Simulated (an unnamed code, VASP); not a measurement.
## Two plane-wave programs on H4CO

```xyz
24
Lattice="4.5382 0.0000 0.0000 0.0000 4.9673 0.0000 0.0000 0.0000 8.9132" Properties=species:S:1:pos:R:3 pbc="T T T"
H     2.6320    1.1844    4.2854
H     4.1754    3.7829    8.7420
H     1.9063    3.6680    0.1712
H     0.3629    1.2993    4.6278
H     4.2910    4.5436    2.5626
H     2.5164    0.4237    7.0192
H     0.2473    2.0600    1.8941
H     2.0218    2.9073    6.3507
H     3.3621    3.8899    3.9414
H     3.4452    1.0773    8.3980
H     1.1761    1.4063    0.5152
H     1.0930    3.5610    4.9718
H     2.5118    4.6034    2.5360
H     4.2956    0.3639    6.9926
H     2.0265    2.1197    1.9206
H     0.2426    2.8476    6.3772
C     3.3985    4.6876    3.1839
C     3.4089    0.2797    7.6405
C     1.1398    2.2040    1.2727
C     1.1293    2.7633    5.7293
O     3.4804    1.0191    3.7813
O     3.3270    3.9482    8.2379
O     1.0578    3.5027    0.6753
O     1.2113    1.4645    5.1319
```

Alike in both runs: functional PBE; dispersion D3(BJ); k mesh 4 × 4 × 2; occupations gaussian, width 0.1 eV; no spin polarisation.

The unnamed code relaxed the structure, and its values are those at the end. VASP's run is a single point on that final structure, the one shown.

```csv
,VASP,unnamed code
version,VASP 6.6.1,unnamed code
potentials or method,"VASP PAW PBE potentials, release 64 (H_h, C_h, O_h)","scalar-relativistic, plane waves, PAW"
plane-wave cutoff (eV),1340,420
valence electrons in the cell,56,56
```

```csv
,VASP,unnamed code,unnamed code less VASP
gap on the k mesh at the Fermi level (eV),5.62,5.61,-0.004
least direct gap on the mesh (eV),5.67,5.67,-0.004
pressure (GPa),-0.1,0.0,+0.10
rms of the force components (eV/Å),0.025,0.019,-0.0064
```

How long it took:

- unnamed code: 12 s of wall time on 8 threads of an Intel Xeon Platinum 8488C (Sapphire Rapids), started by `dft run input.yaml --threads 8 --pin off --max-ram 22528MiB --backend cpu --events-out ev --progress --plain --runs-dir out`.

Each time is that of a single run on a host shared with other jobs, which can slow it. The unnamed code's time covers its whole relaxation, of 5 steps. The unnamed code was a development build.
